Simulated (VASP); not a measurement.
A run of VASP 6.6.1:

Contents of INCAR:

```
PREC = Accurate ; ENCUT = 520
EDIFF = 1E-7 ; ISMEAR = 0
SIGMA = 0.05 ; LREAL = F
LASPH = T ; NELM = 100
ALGO = Normal ; ISIF = 2
LWAVE = F ; LCHARG = F
GGA = PE ; NBANDS = 16
```

Contents of KPOINTS:

```
regular mesh
0
Gamma
  10 10 6
```

File POSCAR:

```
Cs
1.0
    5.5157126922      0.0000000000      0.0000000000
   -2.7578563461      4.7767473114      0.0000000000
    0.0000000000      0.0000000000      8.9086452939
Cs
2
Direct
    0.3333333333      0.6666666667      0.7500000000
    0.6666666667      0.3333333333      0.2500000000
```

Potentials or basis: VASP PAW PBE potentials, release 64 (Cs_sv).

Launch:

```bash
$ cat potpaw_PBE.64/Cs_sv/POTCAR > POTCAR
$ mpirun -np 1 vasp_std > vasp.out
```

Hardware: 1 thread of Intel(R) Xeon(R) 6975P-C (Granite Rapids), with other jobs on the host.

**Question.** How long does it take, and how much memory?

**Answer.** Run time: 83 s on 1 thread of Intel(R) Xeon(R) 6975P-C (Granite Rapids) (shared host), peak memory 0.42 GiB. Counts: scf iterations 13, k points 56.
